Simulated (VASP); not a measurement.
A run of VASP 6.6.1:

The input INCAR:

```
SYSTEM = Cu
ALGO     = Normal         ! electronic algorithm
DIPOL    = 0.5 0.5 0.500
EDIFF    = 1E-6           ! SCF threshold, eV
ENCUT    = 520            ! plane-wave cutoff, eV
GGA      = PE             ! functional
GGA_COMPAT= .FALSE.      
IDIPOL   = 3            
ISIF     = 2              ! what is computed and relaxed
ISMEAR   = 0              ! smearing method
LASPH    = .TRUE.         ! aspherical terms in the spheres
LCHARG   = .TRUE.         ! write CHGCAR
LDIPOL   = .TRUE.       
LELF     = .TRUE.         ! ELF
LREAL    = .FALSE.        ! projectors in reciprocal space
LVACPOTAV= .TRUE.       
LVHAR    = .TRUE.       
LWAVE    = .FALSE.        ! write WAVECAR
NBANDS   = 48             ! bands
NELM     = 120            ! most SCF steps
NELMDL   = -8           
PREC     = Accurate       ! precision mode
SIGMA    = 0.1            ! smearing width, eV
```

File KPOINTS:

```
k-points
0
G
  18 18 1
  0 0 0
```

Contents of POSCAR:

```
Cu
1.0
    2.5561910140      0.0000000000      0.0000000000
    1.2780955070      2.2137263550      0.0000000000
    0.0000000000      0.0000000000     30.5227273387
Cu
7
Direct
    0.0000000000      0.0000000000      0.2945813425
    0.3333333333      0.3333333333      0.3628046049
    0.6666666667      0.6666666667      0.4312950644
    0.0000000000      0.0000000000      0.5000000075
    0.3333333333      0.3333333333      0.5687049452
    0.6666666667      0.6666666667      0.6371953923
    0.0000000000      0.0000000000      0.7054186431
```

Potentials or basis: VASP PAW PBE potentials, release 64 (Cu).

Launch:

```sh
$ cat potpaw_PBE.64/Cu/POTCAR > POTCAR
$ mpirun -np 1 vasp_std > vasp.out
```

Hardware: 1 thread of Oxide Virtual Turin-like Processor, on a shared host.

Question: Estimate the wall time of this run.

Answer: It took 8.4 min on 1 thread of Oxide Virtual Turin-like Processor (shared host), peak memory 0.39 GiB. Counts: scf iterations 29, k points 37.
